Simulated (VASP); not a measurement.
# V (Pm-3m) in VASP: notebook

Runs on V. Level: PBE. Tasks: relaxation of cell and atoms, single point.

Program: VASP 6.6.1. These are calculated values, not measurements. Logs are shortened: lines on timing, memory, paths and dates and some standing lists are left out, and cuts for length are marked.

## Step 1: The cell of the first run

It takes space group Pm-3m (No. 221, cubic). Conventional cell: a = 1.894 Å, b = 1.894 Å, c = 1.894 Å, α = 90.00°, β = 90.00°, γ = 90.00°. V (site symmetry m-3m) has 6 V at 1.89 Å within 2.5 Å.

This isn't the form of V at room conditions, which is bcc.

## Step 2: Relaxation of cell and atoms, PBE, target pressure 460 GPa, at which the enthalpy is minimised

Input file INCAR:

```
ALGO     = Normal         # electronic algorithm
EDIFF    = 1E-7           # SCF threshold, eV
EDIFFG   = -0.005         # ionic threshold
ENCUT    = 500            # plane-wave cutoff, eV
GGA      = PE             # functional
GGA_COMPAT= False        
IBRION   = 2              # ionic algorithm
ISIF     = 3              # what is computed and relaxed
ISMEAR   = -1             # smearing method
LASPH    = True           # aspherical terms in the spheres
LCHARG   = False          # write CHGCAR
LREAL    = False          # projectors in reciprocal space
LWAVE    = False          # write WAVECAR
NELM     = 120            # most SCF steps
NELMIN   = 4            
NSW      = 32             # ionic steps
PREC     = Accurate       # precision mode
PSTRESS  = 4600.0       
SIGMA    = 0.08           # smearing width, eV
```

Input file KPOINTS:

```
k-points
0
Gamma
  20 20 20
```

Input file POSCAR:

```
V
1.0
    1.8936760814      0.0000000000      0.0000000000
    0.0000000000      1.8936760814      0.0000000000
    0.0000000000      0.0000000000      1.8936760814
V
1
Direct
    0.0000000000      0.0000000000      0.0000000000
```

Potentials or basis: VASP PAW PBE potentials, release 64 (V_sv).

On the command line:

```console
> cat potpaw_PBE.64/V_sv/POTCAR > POTCAR
> mpirun -np 1 vasp_std > vasp.out
```

OUTCAR:

```text
EDIFF = 1E-7
   EDIFFG = -0.005
   ENCUT = 500
   GGA = PE
   IBRION = 2
   ISIF = 3
   ISMEAR = -1
   LASPH = True
   LREAL = False
   NELM = 120
   NELMIN = 4
   NSW = 32
   PREC = Accurate
   PSTRESS = 4600.0

 ion  position               nearest neighbor table
   1  0.000  0.000  0.000-

  LATTYP: Found a simple cubic cell.
 ALAT       =     1.8936760814

  Lattice vectors:

 A1 = (   1.8936760814,   0.0000000000,   0.0000000000)
 A2 = (   0.0000000000,   1.8936760814,   0.0000000000)
 A3 = (   0.0000000000,   0.0000000000,   1.8936760814)

Analysis of symmetry for initial positions (statically):
=====================================================================
 Subroutine PRICEL returns:
 Original cell was already a primitive cell.

 Routine SETGRP: Setting up the symmetry group for a
 simple cubic supercell.

 Subroutine GETGRP returns: Found 48 space group operations
 (whereof 48 operations were pure point group operations)
 out of a pool of 48 trial point group operations.

The static configuration has the point symmetry O_h .

Analysis of symmetry for dynamics (positions and initial velocities):
=====================================================================
 Subroutine PRICEL returns:
 Original cell was already a primitive cell.

 Routine SETGRP: Setting up the symmetry group for a
 simple cubic supercell.

 Subroutine GETGRP returns: Found 48 space group operations
 (whereof 48 operations were pure point group operations)
 out of a pool of 48 trial point group operations.

The dynamic configuration has the point symmetry O_h .

 Subroutine INISYM returns: Found 48 space group operations
 (whereof 48 operations are pure point group operations),
 and found     1 'primitive' translations

----------------------------------------------------------------------------------------

                                     Primitive cell

  volume of cell :       6.7907

  direct lattice vectors                    reciprocal lattice vectors
     1.893676081  0.000000000  0.000000000     0.528073418  0.000000000  0.000000000
     0.000000000  1.893676081  0.000000000     0.000000000  0.528073418  0.000000000
     0.000000000  0.000000000  1.893676081     0.000000000  0.000000000  0.528073418

  length of vectors
     1.893676081  1.893676081  1.893676081     0.528073418  0.528073418  0.528073418

  position of ions in fractional coordinates (direct lattice)
     0.000000000  0.000000000  0.000000000

  ion indices of the primitive-cell ions
   primitive index   ion index
                 1           1

----------------------------------------------------------------------------------------

 KPOINTS: k-points

Automatic generation of k-mesh.
 Grid dimensions read from file:
 generate k-points for:   20   20   20

 Generating k-lattice:

  Cartesian coordinates                     Fractional coordinates (reciprocal lattice)
     0.026403671  0.000000000  0.000000000     0.050000000  0.000000000  0.000000000
     0.000000000  0.026403671  0.000000000     0.000000000  0.050000000  0.000000000
     0.000000000  0.000000000  0.026403671     0.000000000  0.000000000  0.050000000

  Length of vectors
     0.026403671  0.026403671  0.026403671

  Shift w.r.t. Gamma in fractional coordinates (k-lattice)
     0.000000000  0.000000000  0.000000000

 Subroutine IBZKPT returns following result:
 ===========================================

 Found    286 irreducible k-points:

 Following reciprocal coordinates:
            Coordinates               Weight
  0.000000  0.000000  0.000000      1.000000
  0.050000  0.000000  0.000000      6.000000
  0.100000  0.000000  0.000000      6.000000
  0.150000  0.000000  0.000000      6.000000
  0.200000  0.000000  0.000000      6.000000
  0.250000  0.000000  0.000000      6.000000
[... 16 lines left out ...]
  0.150000  0.100000  0.000000     24.000000
  0.200000  0.100000  0.000000     24.000000
 [... further k-points ...]
   k-points           NKPTS =    286   k-points in BZ     NKDIM =    286   number of bands    NBANDS=     10
   number of dos      NEDOS =    301   number of ions     NIONS =      1
   total plane-waves  NPLWV =   2744
   dimension x,y,z NGX =    14 NGY =   14 NGZ =   14
   dimension x,y,z NGXF=    28 NGYF=   28 NGZF=   28
   ions per type =               1
   NGX,Y,Z   is equivalent  to a cutoff of  12.29, 12.29, 12.29 a.u.
   NGXF,Y,Z  is equivalent  to a cutoff of  24.58, 24.58, 24.58 a.u.
 SYSTEM =  unknown system
   PREC   = accura    normal or accurate (medium, high low for compatibility)
   ISTART =      0    job   : 0-new  1-cont  2-samecut
   ICHARG =      2    charge: 1-file 2-atom 10-const
   ISPIN  =      1    spin polarized calculation?
   LNONCOLLINEAR =      F non collinear calculations
   LSORBIT =      F    spin-orbit coupling
   LASPH  =      T    aspherical Exc in radial PAW
   ENCUT  =  500.0 eV  36.75 Ry    6.06 a.u.   3.45  3.45  3.45*2*pi/ulx,y,z
   NELM   =    120;   NELMIN=  4; NELMDL= -5     # of ELM steps
   EDIFF  = 0.1E-06   stopping-criterion for ELM
   LREAL  =      F    real-space projection
   EDIFFG = -.5E-02   stopping-criterion for IOM
   NSW    =     32    number of steps for IOM
   IBRION =      2    ionic relax: 0-MD 1-quasi-New 2-CG
   NFREE  =      1    steps in history (QN), initial steepest desc. (CG)
   ISIF   =      3    stress and relaxation
   ISYM   =      2    0-nonsym 1-usesym 2-fastsym
   POTIM  = 0.5000    time-step for ionic-motion
   TEBEG  =    0.0;   TEEND  =   0.0 temperature during run
   PSTRESS= 4600.0 pullay stress
   NELECT =      13.0000    total number of electrons
   NUPDOWN=      -1.0000    fix difference up-down
   EMIN   =  10.00;   EMAX   =-10.00  energy-range for DOS
   EFERMI =   0.00;   METHOD = LEGACY
   ISMEAR =    -1;   SIGMA  =   0.08  broadening in eV -4-tet -1-fermi 0-gaus
   EFERMI_NEDOS =   21; number of points for ismear=-14 and -15
   IALGO  =     38    algorithm
   IMIX   =      4    mixing-type and parameters
     AMIX     =   0.40;   BMIX     =  1.00
     AMIX_MAG =   1.60;   BMIX_MAG =  1.00
  volume/ion in A,a.u.               =       6.79        45.83
  Fermi-wavevector in a.u.,A,eV,Ry     =   2.032748  3.841337 56.220161  4.132065
  Thomas-Fermi vector in A             =   3.040155
   LORBIT       =      0    0 simple, 1 ext, 2 COOP (PROOUT), +10 PAW based schemes
   GGA     = PE    functional components
   LHFCALC =     F    Hartree Fock is set to
   AEXX    =    0.0000 exact exchange contribution
   IVDW    =     0    specifies the selected vdW correction
   LEPSILON=     F    determine dielectric tensor
   LRPA    =     F    only Hartree local field effects (RPA)
 conjugate gradient relaxation of ions
 non-spin polarized calculation
  energy-cutoff  :      500.00
  volume of cell :        6.79
 maximum number of plane-waves:       182
 NGX is ok and might be reduce to    14

--------------------------------------- Ionic step        1  -------------------------------------------

 number of electron      12.9999974 magnetization

 Free energy of the ion-electron system (eV)
  ---------------------------------------------------
  ext. energy  EPLUGINS =         0.00000000
  ---------------------------------------------------
  free energy    TOTEN  =        -1.79811188 eV

  energy without entropy =       -1.78426966  energy(sigma->0) =       -1.79119077

------------------------ aborting loop because EDIFF is reached ----------------------------------------

  FORCE on cell =-STRESS in cart. coord.  units (eV):
  Direction    XX          YY          ZZ          XY          YZ          ZX
  --------------------------------------------------------------------------------------
  -------------------------------------------------------------------------------------
  Total       21.4574344     21.4574344     21.4574344      0.0000000      0.0000000      0.0000000
  in kB     5062.5729635   5062.5729635   5062.5729635      0.0000000      0.0000000      0.0000000
  external PRESSURE =     462.5729635 kB  Pullay stress =    4600.0000000 kB
[... 90 lines left out ...]
  FREE ENERGIE OF THE ION-ELECTRON SYSTEM (eV)
  ---------------------------------------------------
  free  energy   TOTEN  =        -2.4446943572 eV

  energy  without entropy=       -2.4304161524  energy(sigma->0) =       -2.43755525

  enthalpy is  TOTEN    =        17.6727247365 eV   P V=       20.1174190937

[... ionic steps 4 to 9 ...]

--------------------------------------- Ionic step       10  -------------------------------------------

 number of electron      12.9999984 magnetization

------------------------ aborting loop because EDIFF is reached ----------------------------------------

  FORCE on cell =-STRESS in cart. coord.  units (eV):
  Direction    XX          YY          ZZ          XY          YZ          ZX
  --------------------------------------------------------------------------------------
  -------------------------------------------------------------------------------------
  Total       20.0450317     20.0450317     20.0450317     -0.0000000     -0.0000000     -0.0000000
  in kB     4602.9967183   4602.9967183   4602.9967183     -0.0000000     -0.0000000     -0.0000000
  external PRESSURE =       2.9967183 kB  Pullay stress =    4600.0000000 kB
[... 59 lines left out ...]
  enthalpy is  TOTEN    =        17.6721406266 eV   P V=       20.0327818795

--------------------------------------- Ionic step       12  -------------------------------------------

 number of electron      12.9999984 magnetization

 Free energy of the ion-electron system (eV)
  ---------------------------------------------------
  ext. energy  EPLUGINS =         0.00000000
  ---------------------------------------------------
  free energy    TOTEN  =        -2.36224234 eV

  energy without entropy =       -2.34797771  energy(sigma->0) =       -2.35511003

 E-fermi :  21.1662     XC(G=0): -16.8127

 val. band max:       21.1645109075   @ k =   0.4500   0.0500   0.0500
 cond. band min:      21.1701196059   @ k =   0.5000   0.4500   0.1500
 fundamental gap:      0.0056086984
 Fermi energy:        21.1662082254

 k-point     1 :       0.0000    0.0000    0.0000
  band No.  band energies     occupation
      1     -45.1134      2.00000
      2     -14.2393      2.00000
      3     -14.2393      2.00000
      4     -14.2393      2.00000
      5      14.6127      2.00000
      6      14.8468      2.00000
      7      14.8468      2.00000
      8      28.6105      0.00000
      9      28.6105      0.00000
     10      28.6105      0.00000
[... 287 lines left out ...]
 k-point    24 :       0.2000    0.1000    0.0000
  band No.  band energies     occupation
      1     -44.4180      2.00000
      2     -16.7807      2.00000
      3     -14.7359      2.00000
      4     -13.9315      2.00000
      5      15.8088      2.00000
      6      16.6721      2.00000
      7      18.7220      2.00000
      8      25.8399      0.00000
      9      26.4510      0.00000
     10      28.1938      0.00000

 [... further k-points ...]

------------------------ aborting loop because EDIFF is reached ----------------------------------------

  FORCE on cell =-STRESS in cart. coord.  units (eV):
  Direction    XX          YY          ZZ          XY          YZ          ZX
  --------------------------------------------------------------------------------------
  -------------------------------------------------------------------------------------
  Total       20.0391077     20.0391077     20.0391077     -0.0000000     -0.0000000      0.0000000
  in kB     4601.0849647   4601.0849647   4601.0849647     -0.0000000     -0.0000000      0.0000000
  external PRESSURE =       1.0849647 kB  Pullay stress =    4600.0000000 kB
[... 16 lines left out ...]
  FREE ENERGIE OF THE ION-ELECTRON SYSTEM (eV)
  ---------------------------------------------------
  free  energy   TOTEN  =        -2.3622423431 eV

  energy  without entropy=       -2.3479777084  energy(sigma->0) =       -2.35511003

  enthalpy is  TOTEN    =        17.6721400229 eV   P V=       20.0343823660

 reached required accuracy - stopping structural energy minimisation
```

It took 65 s on 1 thread of Intel Xeon (Emerald Rapids), shared host; peak memory 0.14 GiB.

Results:

| Quantity | Value |
| --- | --- |
| Free energy | -2.3622 eV |
| Relaxed volume | 6.98 Å³/atom |
| Relaxed cell | a = 1.911 Å, b = 1.911 Å, c = 1.911 Å, α = 90.00°, β = 90.00°, γ = 90.00° |
| Space group after relaxing (to 0.1 Å) | Pm-3m (No. 221) |
| Energy change on relaxing (the run minimises the enthalpy) | -564.1 meV/atom |
| Ionic steps | 12 |
| Pressure after relaxing | 460.1 GPa |
| Band gap on the k mesh | zero (an odd number of electrons rules out a gap without spin polarisation) |

Step by step:
```csv
step,energy change (eV),largest force (eV/Å),pressure (GPa),volume (Å³)
1,0.0000,0.0000,506.26,6.79
2,-4.1429,0.0000,181.66,8.91
3,-0.6466,0.0000,453.41,7.01
4,-0.5670,0.0000,459.87,6.98
5,-0.5560,0.0000,460.74,6.98
6,-0.5573,0.0000,460.66,6.98
7,-0.5611,0.0000,460.37,6.98
8,-0.5611,0.0000,460.34,6.98
9,-0.5613,0.0000,460.33,6.98
10,-0.5617,0.0000,460.30,6.98
11,-0.5625,0.0000,460.24,6.98
12,-0.5641,0.0000,460.11,6.98
```

Final structure:
```
CELL_PARAMETERS angstrom
1.91092 0.00000 0.00000
0.00000 1.91092 0.00000
0.00000 0.00000 1.91092
ATOMIC_POSITIONS crystal
V 0.00000 0.00000 0.00000
```

Caveat: the cell is relaxed towards a set pressure, so the run minimises the enthalpy, not the energy; atoms lie so close that the PAW spheres overlap strongly, which falsifies energies and pressures.

## Step 3: Relaxation of cell and atoms, PBE, target pressure 460 GPa, at which the enthalpy is minimised

This run uses another cell than the first one, of 6.68 Å³/atom.

Input file INCAR:

```
PREC = Accurate
ENCUT = 500
EDIFF = 1E-7
ISMEAR = -1
SIGMA = 0.08
LREAL = F
LASPH = T
NELM = 120
ALGO = Normal
ISIF = 3
LWAVE = F
LCHARG = F
GGA = PE
IBRION = 2
NSW = 60
EDIFFG = -0.005
PSTRESS = 4600.0
GGA_COMPAT = F
NELMIN = 4
```

Input file KPOINTS:

```
Automatic mesh
0
Gamma
  20 20 20
```

Input file POSCAR:

```
V
1.0
    1.8835259572      0.0000000000      0.0000000000
    0.0000000000      1.8835259572      0.0000000000
    0.0000000000      0.0000000000      1.8835259572
V
1
Direct
    0.0000000000      0.0000000000      0.0000000000
```

Potentials or basis: VASP PAW PBE potentials, release 64 (V_sv).

On the command line:

```console
> cat potpaw_PBE.64/V_sv/POTCAR > POTCAR
> mpirun -np 1 vasp_std > vasp.out
```

Wall time 57 s (1 thread of Intel Xeon 8481C, shared host); peak memory 0.14 GiB.

Results (log left out):

* Free energy: -2.3614 eV
* Relaxed volume: 6.98 Å³/atom
* Relaxed cell: a = 1.911 Å, b = 1.911 Å, c = 1.911 Å, α = 90.00°, β = 90.00°, γ = 90.00°
* Space group after relaxing (to 0.1 Å): Pm-3m (No. 221)
* Energy change on relaxing (the run minimises the enthalpy): -916.6 meV/atom
* Ionic steps: 14
* Pressure after relaxing: 460.0 GPa
* Band gap on the k mesh: zero (an odd number of electrons rules out a gap without spin polarisation)

The path:
```tsv
step	energy change (eV)	largest force (eV/Å)	pressure (GPa)	volume (Å³)
1	0.0000	0.0000	535.51	6.68
2	-5.6087	0.0000	99.52	10.21
3	-1.1310	0.0000	442.66	7.05
4	-0.9238	0.0000	459.45	6.98
5	-0.9064	0.0000	460.85	6.97
6	-0.9075	0.0000	460.77	6.97
7	-0.9106	0.0000	460.53	6.98
8	-0.9106	0.0000	460.51	6.98
9	-0.9107	0.0000	460.50	6.98
10	-0.9109	0.0000	460.49	6.98
11	-0.9113	0.0000	460.46	6.98
12	-0.9121	0.0000	460.40	6.98
13	-0.9136	0.0000	460.28	6.98
14	-0.9166	0.0000	460.04	6.98
```

Final structure:
```
V
1.0
     1.91091    0.00000    0.00000
     0.00000    1.91091    0.00000
     0.00000    0.00000    1.91091
V
1
Direct
  0.00000 0.00000 0.00000
```

Levels at points of the mesh, in eV from the Fermi level:
| k point | band 4 | band 5 | band 6 | band 7 | band 8 | band 9 | band 10 |
| --- | --- | --- | --- | --- | --- | --- | --- |
| (0.00, 0.00, 0.00) | -35.41 | -6.55 | -6.32 | -6.32 | 7.44 | 7.44 | 7.44 |
| (0.50, 0.00, 0.00) | -34.68 | -4.39 | -1.86 | 1.86 | 1.86 | 2.36 | 7.99 |
| (0.50, 0.50, 0.00) | -34.03 | -10.50 | -1.19 | 3.17 | 3.17 | 10.80 | 13.88 |
| (0.50, 0.50, 0.50) | -39.70 | -6.75 | -6.75 | -6.75 | 9.98 | 11.14 | 11.14 |

Caveat: the cell is relaxed towards a set pressure, so the run minimises the enthalpy, not the energy; atoms lie so close that the PAW spheres overlap strongly, which falsifies energies and pressures.

## Step 4: Single point, PBE

This run uses another cell than the first one, of 6.80 Å³/atom.

Input file INCAR:

```
SYSTEM = V
  PREC = Accurate
  ENCUT = 500
  EDIFF = 1E-6
  ISMEAR = -1
  SIGMA = 0.08
  LREAL = .FALSE.
  LASPH = .TRUE.
  NELM = 120
  ALGO = Normal
  ISIF = 2
  LWAVE = .FALSE.
  LCHARG = .FALSE.
  GGA = PE
  NBANDS = 12
  GGA_COMPAT = .FALSE.
```

Input file KPOINTS:

```
regular mesh
0
G
  20 20 20
  0 0 0
```

Input file POSCAR:

```
V
1.0
    1.8949493963      0.0000000000      0.0000000000
    0.0000000000      1.8949493963      0.0000000000
    0.0000000000      0.0000000000      1.8949493963
V
1
Direct
    0.0000000000      0.0000000000      0.0000000000
```

On the command line:

```console
> cat potpaw_PBE.64/V_sv/POTCAR > POTCAR
> mpirun -np 1 vasp_std > vasp.out
```

Wall time 13 s (1 thread of Intel Xeon 8481C, shared host); peak memory 0.13 GiB.

Results (log left out):

| Property | Result |
| --- | --- |
| Free energy | -1.8413 eV |
| Pressure | 502.7 GPa |
| Band gap on the k mesh | zero (an odd number of electrons rules out a gap without spin polarisation) |

Levels at points of the mesh, in eV from the Fermi level:
```csv
k point,band 5,band 6,band 7,band 8,band 9,band 10
"(0.00, 0.00, 0.00)",-6.54,-6.54,-6.45,7.61,7.61,7.61
"(0.50, 0.00, 0.00)",-4.56,-1.81,1.84,1.84,2.53,8.17
"(0.50, 0.50, 0.00)",-10.87,-1.21,3.19,3.19,11.07,14.25
"(0.50, 0.50, 0.50)",-7.02,-7.02,-7.02,9.90,11.42,11.42
```

Caveat: atoms lie so close that the PAW spheres overlap strongly, which falsifies energies and pressures; the cell stands under pressure.

## Step 5: The runs side by side

| task | cell | gap on the mesh (eV) | pressure (GPa) |
| --- | --- | --- | --- |
| relaxation of cell and atoms | relaxed to 460 GPa from a = 1.894 Å, 1 atom | none | 460.1 |
| relaxation of cell and atoms | relaxed to 460 GPa from a = 1.884 Å, 1 atom | none | 460.0 |
| single point | a = 1.895 Å, 1 atom | none | 502.7 |

Alike in all rows: level PBE; potentials or basis VASP PAW PBE potentials, release 64 (V_sv); no spin polarisation; k mesh 20 × 20 × 20; cutoff (eV) 500; smearing fermi-dirac 0.08 eV.

Caveats: atoms lie so close that the PAW spheres overlap strongly, which falsifies energies and pressures; the cell is relaxed towards a set pressure, so the run minimises the enthalpy, not the energy (at least some runs); the cell stands under pressure (at least some runs).

Absolute energies hang on the potentials; compare differences alone.
